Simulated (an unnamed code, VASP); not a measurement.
## NaTl: VASP beside the unnamed code

```
Na Tl
1.0
     0.00000    3.66059    3.73530
     3.66059    0.00000    3.73530
     3.66059    3.66059    0.00000
Na Tl
2 2
Direct
  0.50000 0.50000 0.50000
  0.75000 0.75000 0.75000
  0.00000 0.00000 0.00000
  0.25000 0.25000 0.25000
```

Change from the starting cell: equal xx and yy strain of -2 %.

Alike in both runs: task single point; functional PBEsol; k mesh 10 × 10 × 10; occupations fermi-dirac, width 0.05 eV; no spin polarisation.

|  | VASP | unnamed code |
| --- | --- | --- |
| version | VASP 6.6.1 | unnamed code |
| potentials or method | VASP PAW PBE potentials, release 64 (Na_pv, Tl_d), cutoff 520 eV | all-electron LAPW, scalar-relativistic |

The unnamed code gave:

* pressure (GPa): 1.1
* traceless stress, the component that is largest in VASP (GPa): -0.10

Problem. What did VASP give for the same quantities?

Solution. Pressure (GPa): 1.1; traceless stress, the component that is largest in VASP (GPa): -0.09.

VASP's potentials were made for PBE, not for PBEsol. The unnamed code ran all-electron here, and VASP with PAW potentials.

Spin-orbit coupling is off throughout.

Cost of the runs:

|  | VASP | unnamed code |
| --- | --- | --- |
| wall time | not given | 58 s |
| run on | 1 core | 1 thread |
| processor | Intel Xeon 6975P-C (Granite Rapids) | Intel Xeon 6975P-C (Granite Rapids) |
| launch command | `mpirun -np 1 vasp_std > vasp.out` | `dft run input.yaml --threads 1 --pin off --max-ram 4096MiB --backend cpu --events-out ev --progress --plain --runs-dir out` |

Each time is that of a single run on a shared host, so it is rough. A time includes anything else that the run computed. The unnamed code was a development build.
